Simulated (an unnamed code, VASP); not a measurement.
AgCl in VASP and in the unnamed code

```xyz
2
Lattice="0.0675 2.9932 2.9932 2.9932 0.0675 2.9932 3.0607 3.0607 0.0000" Properties=species:S:1:pos:R:3 pbc="T T T"
Ag    0.0000    0.0000    0.0456
Cl    1.5304    1.5304    1.4510
```

Change from the starting cell: shear_xy strain +4.5%.

Alike in both runs: task single point; functional PBE; k mesh 8 × 8 × 8; occupations fermi-dirac, width 0.02 eV; no spin polarisation.

|  | VASP | unnamed code |
| --- | --- | --- |
| version | VASP 6.6.1 | unnamed code |
| potentials or method | VASP PAW PBE potentials, release 64 (Ag, Cl) | plane waves, PAW |
| plane-wave cutoff (eV) | 520 | 420 |
| valence electrons in the cell | 18 | 26 |

The unnamed code gave:

```
gap on the k mesh at the Fermi level (eV)                     : 1.22
pressure (GPa)                                                : 1.1
traceless stress, the component that is largest in VASP (GPa) : -0.17
```

Question: Estimate VASP's values.

Answer: gap on the k mesh at the Fermi level (eV): 1.21; pressure (GPa): 1.0; traceless stress, the component that is largest in VASP (GPa): -0.18.

With one functional, cell and mesh, what is left measures potentials, basis and numerics. VASP's potentials hold 18 valence electrons a cell and the unnamed code's 26, so a difference there can come from the potentials and not from the codes.

Run times:

- unnamed code: 1.2 s of wall time on 4 threads (processor not recorded), started by `dft run input.yaml --threads 4 --pin off --max-ram 3686MiB --backend cpu --events-out ev --progress --plain --runs-dir out`.

Each time is that of a single run on a host shared with other jobs, which can slow it. A run may also have computed things that aren't shown. The unnamed code was a development build.
